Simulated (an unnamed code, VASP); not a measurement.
**F: VASP beside the unnamed code**

Contents of INCAR:

```
  ALGO = Normal
  EDIFF = 1E-6
  ENCUT = 520
  GGA = PE
  ISIF = 2
  ISMEAR = 0
  IVDW = 12
  LASPH = T
  LCHARG = T
  LELF = T
  LREAL = F
  LVHAR = T
  LWAVE = F
  NBANDS = 22
  NELM = 80
  PREC = Accurate
  SIGMA = 0.05
```

Contents of KPOINTS:

```
k-points
0
Gamma
  8 8 4
```

The input POSCAR:

```
F
1.0
    2.8613483419     -1.8186582592      0.3019664865
    2.8613483419      1.8186582592      0.3019664865
   -0.8488055624      0.0000000000      6.8503318418
F
4
Direct
    0.9138648456      0.5855481450      0.0689225333
    0.4144518550      0.0861351544      0.4310774667
    0.0861351544      0.4144518550      0.9310774667
    0.5855481450      0.9138648456      0.5689225333
```

Input for the unnamed code:

```yaml
crystal:
  lattice:
    - [2.8613483419, -1.8186582592, 0.3019664865]
    - [2.8613483419, 1.8186582592, 0.3019664865]
    - [-0.8488055624, 0.0, 6.8503318418]
  atoms:
    - { symbol: F, position: [0.9138648456, 0.585548145, 0.0689225333] }
    - { symbol: F, position: [0.414451855, 0.0861351544, 0.4310774667] }
    - { symbol: F, position: [0.0861351544, 0.414451855, 0.9310774667] }
    - { symbol: F, position: [0.585548145, 0.9138648456, 0.5689225333] }
basis:
  ecutwfc: 520.0
kpoints:
  mp_grid: { grid: [8, 8, 4] }
hamiltonian:
  xc: pbe
  dispersion: d3bj
scf:
  occupations: { method: gaussian, width: 0.05 }
output:
  forces: true
  stress: true
  eigenvalues: true
```

Alike in both runs: task single point; functional PBE; dispersion D3(BJ); k mesh 8 × 8 × 4; occupations gaussian, width 0.05 eV; no spin polarisation.

|  | VASP | unnamed code |
| --- | --- | --- |
| version | VASP 6.6.1 | unnamed code |
| potentials or method | VASP PAW PBE potentials, release 64 (F) | scalar-relativistic, plane waves, PAW |
| plane-wave cutoff (eV) | 520 | 520 |
| valence electrons in the cell | 28 | 28 |

|  | VASP | unnamed code | unnamed code less VASP |
| --- | --- | --- | --- |
| gap on the k mesh at the Fermi level (eV) | 7.02 | 7.04 | +0.016 |
| least direct gap on the mesh (eV) | 7.08 | 7.10 | +0.015 |
| rms of the force components (eV/Å) | 15.397 | 13.293 | -2.1042 |

Atom by atom the forces differ by 2.104 eV/Å (rms over components).

Noted on VASP's run: the standard files for N, O and F lose accuracy on very short bonds.

Cost of the runs:

- unnamed code: 4.7 s of wall time on 1 thread of an Arm Neoverse V2, started by `dft run input.yaml --threads 1 --pin off --max-ram 2048MiB --backend cpu --events-out ev --progress --plain --runs-dir out`.

Each run was timed once on a shared host, so it is rough. A time includes anything else that the run computed. The unnamed code was a development build.
